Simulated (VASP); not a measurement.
# GaH3 (P6_3/mcm) in VASP: notebook, part 2 of 2

VASP 6.6.1.

### 3 Relaxation of cell and atoms, PBE

This run uses another cell than the first one, of 9.41 Å³/atom.

Contents of INCAR:

```
ALGO = Normal
EDIFF = 1E-6
EDIFFG = -0.04
ENCUT = 600
GGA = PE
IBRION = 2
ISIF = 3
ISMEAR = 0
LASPH = T
LCHARG = F
LREAL = F
LWAVE = F
NELM = 60
NSW = 90
PREC = Accurate
SIGMA = 0.1
```

Contents of KPOINTS:

```
k-points
0
Gamma
  6 6 4
```

Contents of POSCAR:

```
GaH3
1.0
    4.5815670202      0.0000000000      0.0000000000
   -2.2907835101      3.9677534286      0.0000000000
    0.0000000000      0.0000000000      4.1389752903
Ga H
2 6
Direct
    0.0000000000      0.0000000000      0.0000000000
    0.0000000000      0.0000000000      0.5000000000
    0.3115000000      0.3115000000      0.2500000000
    0.0000000000      0.3115000000      0.7500000000
    0.6885000000      0.0000000000      0.2500000000
    0.6885000000      0.6885000000      0.7500000000
    0.0000000000      0.6885000000      0.2500000000
    0.3115000000      0.0000000000      0.7500000000
```

Potentials or basis: VASP PAW PBE potentials, release 64 (Ga_d, H).

The run is started by

```console
cat potpaw_PBE.64/Ga_d/POTCAR potpaw_PBE.64/H/POTCAR > POTCAR
mpirun -np 1 vasp_std > vasp.out
```

It took 5.1 min on 1 thread of AMD EPYC 7R43 (Zen 3), shared host; peak memory 0.2 GiB.

The run converged. Its results:

| Item | Value |
| --- | --- |
| Free energy | -21.8500 eV |
| Relaxed volume | 10.66 Å³/atom |
| Relaxed cell | a = 4.506 Å, b = 4.506 Å, c = 4.849 Å, α = 90.00°, β = 90.00°, γ = 120.00° |
| Space group after relaxing (to 0.1 Å) | P6_3/mcm (No. 193) |
| Energy gained by relaxing | 165.6 meV/atom |
| Ionic steps | 8 |
| Pressure after relaxing | 0.4 GPa |
| Largest force after relaxing | 0.024 eV/Å |
| Band gap on the k mesh | zero (bands 16 and 17 overlap by 0.54 eV) |

Forces in eV/Å, atoms in the order of the input:
```
Ga   0.000  0.000  0.000
Ga   0.000  0.000  0.000
H   -0.012 -0.021  0.000
H    0.012 -0.021  0.000
H    0.024  0.000  0.000
H    0.012  0.021  0.000
H   -0.012  0.021  0.000
H   -0.024  0.000  0.000
```

The path:
```
step  energy change (eV)  largest force (eV/Å)  pressure (GPa)  volume (Å³)
   1              0.0000                0.1159           16.71        75.24
   2             -1.1861                0.4042           -0.92        86.04
   3             -1.1964                0.4407           -1.59        86.89
   4             -1.2004                0.5125           -2.56        88.60
   5             -1.2013                0.4929           -2.26        88.11
   6             -1.2964                0.2580           -0.82        86.59
   7             -1.3240                0.0156            0.51        85.06
   8             -1.3247                0.0244            0.43        85.27
```

Final structure:
```cif
data_structure
_symmetry_space_group_name_H-M 'P 1'
_symmetry_Int_Tables_number 1
_cell_length_a 4.5062
_cell_length_b 4.5062
_cell_length_c 4.8491
_cell_angle_alpha 90.000
_cell_angle_beta 90.000
_cell_angle_gamma 120.000
_cell_volume 85.27
loop_
_atom_site_label
_atom_site_type_symbol
_atom_site_fract_x
_atom_site_fract_y
_atom_site_fract_z
_atom_site_occupancy
Ga1 Ga 0.00000 0.00000 0.00000 1
Ga2 Ga 0.00000 0.00000 0.50000 1
H1 H 0.30301 0.30301 0.25000 1
H2 H 0.00000 0.30301 0.75000 1
H3 H 0.69699 0.00000 0.25000 1
H4 H 0.69699 0.69699 0.75000 1
H5 H 0.00000 0.69699 0.25000 1
H6 H 0.30301 0.00000 0.75000 1
```

Levels at points of the mesh, in eV from the Fermi level:
| k point | band 12 | band 13 | band 14 | band 15 | band 16 | band 17 | band 18 | band 19 | band 20 | band 21 |
| --- | --- | --- | --- | --- | --- | --- | --- | --- | --- | --- |
| (0.00, 0.00, 0.00) | -5.43 | -2.64 | -2.64 | -0.96 | 0.40 | 0.40 | 3.40 | 6.71 | 6.71 | 7.22 |
| (0.50, 0.00, 0.00) | -4.88 | -4.86 | -3.24 | -0.37 | -0.25 | -0.07 | 4.08 | 5.13 | 6.05 | 7.05 |
| (0.00, 0.00, 0.50) | -8.43 | -1.28 | -1.28 | -1.28 | -1.28 | 4.53 | 4.53 | 5.41 | 5.41 | 6.42 |
| (0.50, 0.00, 0.50) | -7.79 | -3.26 | -3.26 | -1.83 | -1.83 | 4.57 | 4.57 | 5.78 | 5.78 | 8.31 |

Caveat: the k points lie up to 0.32 Å⁻¹ apart in the final cell, too coarse for converged energies and pressures of a metal; a cell axis changed by over 15 % at a fixed basis, so the end point is rough.

### 4 Single point, PBE

This run uses another cell than the first one, of 11.93 Å³/atom.

Contents of INCAR:

```
SYSTEM = GaH3
ALGO = Normal
EDIFF = 1E-6
ENCUT = 520
GGA = PE
ISIF = 2
ISMEAR = 0
LASPH = .TRUE.
LCHARG = .FALSE.
LREAL = .FALSE.
LWAVE = .FALSE.
NBANDS = 26
NELM = 100
PREC = Accurate
SIGMA = 0.1
```

Contents of KPOINTS:

```
k-points
0
G
  12 12 8
  0 0 0
```

Contents of POSCAR:

```
GaH3
1.0
    4.8137687863      0.0000000000      0.0000000000
   -2.4068843932      4.1688460569      0.0000000000
    0.0000000000      0.0000000000      4.7541034322
Ga H
2 6
Direct
    0.0000000000      0.0000000000      0.0000000000
    0.0000000000      0.0000000000      0.5000000000
    0.2868582019      0.2868582019      0.2500000000
    0.0000000000      0.2868582019      0.7500000000
    0.7131417981      0.0000000000      0.2500000000
    0.7131417981      0.7131417981      0.7500000000
    0.0000000000      0.7131417981      0.2500000000
    0.2868582019      0.0000000000      0.7500000000
```

The run is started by

```console
cat potpaw_PBE.64/Ga_d/POTCAR potpaw_PBE.64/H/POTCAR > POTCAR
mpirun -np 1 vasp_std > vasp.out
```

It took 4.2 min on 1 thread of AMD EPYC 7R43 (Zen 3), shared host; peak memory 0.29 GiB.

It converged, with:

```
Free energy            : -21.7664 eV
Pressure               : 0.0 GPa
Largest force          : 0.005 eV/Å
Band gap on the k mesh : zero (bands 16 and 17 overlap by 0.30 eV)
```

Forces in eV/Å, atoms in the order of the input:
```
Ga   0.000  0.000  0.000
Ga   0.000  0.000  0.000
H    0.002  0.004  0.000
H   -0.002  0.004  0.000
H   -0.005  0.000  0.000
H   -0.002 -0.004  0.000
H    0.002 -0.004  0.000
H    0.005  0.000  0.000
```

Levels at points of the mesh, in eV from the Fermi level:
| k point | band 12 | band 13 | band 14 | band 15 | band 16 | band 17 | band 18 | band 19 | band 20 | band 21 |
| --- | --- | --- | --- | --- | --- | --- | --- | --- | --- | --- |
| (0.00, 0.00, 0.00) | -5.26 | -3.21 | -3.21 | -0.63 | 0.17 | 0.17 | 3.00 | 6.33 | 6.33 | 7.08 |
| (0.50, 0.00, 0.00) | -4.96 | -4.67 | -3.59 | -0.20 | -0.13 | -0.13 | 4.52 | 4.94 | 5.89 | 7.10 |
| (0.00, 0.00, 0.50) | -8.38 | -1.73 | -1.73 | -1.73 | -1.73 | 4.31 | 4.31 | 5.85 | 5.85 | 6.20 |
| (0.50, 0.00, 0.50) | -8.02 | -3.02 | -3.02 | -2.08 | -2.08 | 4.62 | 4.62 | 5.96 | 5.96 | 7.98 |

### 5 Relaxation of cell and atoms, PBE

Contents of INCAR:

```
ALGO     = Normal         # electronic algorithm
EDIFF    = 1E-6           # SCF threshold, eV
EDIFFG   = -0.01          # ionic threshold
ENCUT    = 600            # plane-wave cutoff, eV
GGA      = PE             # functional
IBRION   = 2              # ionic algorithm
ISIF     = 3              # what is computed and relaxed
ISMEAR   = 0              # smearing method
LASPH    = T              # aspherical terms in the spheres
LCHARG   = F              # write CHGCAR
LREAL    = F              # projectors in reciprocal space
LWAVE    = F              # write WAVECAR
NELM     = 100            # most SCF steps
NSW      = 100            # ionic steps
PREC     = Accurate       # precision mode
SIGMA    = 0.1            # smearing width, eV
```

Contents of KPOINTS:

```
k-points
0
Gamma
  12 12 8
```

Contents of POSCAR:

```
GaH3
1.0
    4.6763221873      0.0000000000      0.0000000000
   -2.3381610937      4.0498138105      0.0000000000
    0.0000000000      0.0000000000      4.8580833431
Ga H
2 6
Direct
    0.0000000000      0.0000000000      0.0000000000
    0.0000000000      0.0000000000      0.5000000000
    0.2911328795      0.2911328795      0.2500000000
    0.0000000000      0.2911328795      0.7500000000
    0.7088671205      0.0000000000      0.2500000000
    0.7088671205      0.7088671205      0.7500000000
    0.0000000000      0.7088671205      0.2500000000
    0.2911328795      0.0000000000      0.7500000000
```

The run is started by

```console
cat potpaw_PBE.64/Ga_d/POTCAR potpaw_PBE.64/H/POTCAR > POTCAR
mpirun -np 1 vasp_std > vasp.out
```

It took 14 min on 1 thread of AMD EPYC 7R43 (Zen 3), shared host; peak memory 0.35 GiB.

The run converged. Its results:

```yaml
Free_energy: -21.7663 eV
Relaxed_volume: 11.38 Å³/atom
Relaxed_cell: a = 4.698 Å, b = 4.698 Å, c = 4.764 Å, α = 90.00°, β = 90.00°, γ = 120.00°
Space_group_after_relaxing_to_0.1_Å: P6_3/mcm (No. 193)
Energy_gained_by_relaxing: 1.5 meV/atom
Ionic_steps: 6
Pressure_after_relaxing: 0.1 GPa
Largest_force_after_relaxing: 0.006 eV/Å
Band_gap_on_the_k_mesh: zero (bands 16 and 17 overlap by 0.36 eV)
```

Forces in eV/Å, atoms in the order of the input:
```
Ga   0.000  0.000  0.000
Ga   0.000  0.000  0.000
H   -0.003 -0.005  0.000
H    0.003 -0.005  0.000
H    0.006  0.000  0.000
H    0.003  0.005  0.000
H   -0.003  0.005  0.000
H   -0.006  0.000  0.000
```

Stress tensor (GPa, compression positive):
```
0.04 0.00 0.00
0.00 0.04 0.00
0.00 0.00 0.13
```

Step by step:
```csv
step,energy change (eV),largest force (eV/Å),pressure (GPa),volume (Å³)
1,0.0000,0.0514,-0.47,92.00
2,-0.0061,0.0530,-0.13,91.55
3,-0.0106,0.0540,0.21,90.96
4,-0.0111,0.0540,0.48,90.66
5,-0.0124,0.0051,0.11,91.07
6,-0.0124,0.0055,0.07,91.07
```

Final structure:
```
Ga H
1.0
     4.69803    0.00000    0.00000
    -2.34901    4.06861    0.00000
     0.00000    0.00000    4.76449
Ga H
2 6
Direct
  0.00000 0.00000 0.00000
  0.00000 0.00000 0.50000
  0.29374 0.29374 0.25000
  0.00000 0.29374 0.75000
  0.70626 0.00000 0.25000
  0.70626 0.70626 0.75000
  0.00000 0.70626 0.25000
  0.29374 0.00000 0.75000
```

Levels at points of the mesh, in eV from the Fermi level:
```
           k point  band 14  band 15  band 16  band 17  band 18  band 19
(0.00, 0.00, 0.00)    -3.06    -0.72     0.22     0.22     3.05     6.46
(0.50, 0.00, 0.00)    -3.52    -0.21    -0.20    -0.14     4.37     4.97
(0.00, 0.00, 0.50)    -1.61    -1.61    -1.61     4.33     4.33     5.76
(0.50, 0.00, 0.50)    -3.14    -2.03    -2.03     4.55     4.55     5.96
```

### 6 Overview

| task | cell | k mesh | cutoff (eV) | gap on the mesh (eV) | pressure (GPa) | relaxed volume (Å³/atom) | largest force (eV/Å) |
| --- | --- | --- | --- | --- | --- | --- | --- |
| single point | a = 4.676, b = 4.676, c = 4.858 Å, angles 90.0, 90.0, 120.0°, 8 atoms, atomic positions A | 6 × 6 × 4 | 520 | none | 0.1 | - | 0.01 |
| relaxation of cell and atoms | relaxed from a = 4.582, b = 4.582, c = 4.139 Å, angles 90.0, 90.0, 120.0°, 8 atoms, atomic positions B | 6 × 6 × 4 | 600 | none | 0.4 | 10.66 | 0.02 |
| single point | a = 4.814, b = 4.814, c = 4.754 Å, angles 90.0, 90.0, 120.0°, 8 atoms, atomic positions C | 12 × 12 × 8 | 520 | none | 0.0 | - | - |
| relaxation of cell and atoms | relaxed from a = 4.676, b = 4.676, c = 4.858 Å, angles 90.0, 90.0, 120.0°, 8 atoms, atomic positions A | 12 × 12 × 8 | 600 | none | 0.1 | 11.38 | 0.01 |

Alike in all rows: level PBE; potentials or basis VASP PAW PBE potentials, release 64 (Ga_d, H); no spin polarisation; smearing gaussian 0.1 eV.

Caveats: some runs use coarse meshes; a cell axis changed by over 15 % at a fixed basis, so the end point is rough (at least some runs).

Absolute energies hang on the potentials; compare differences alone.
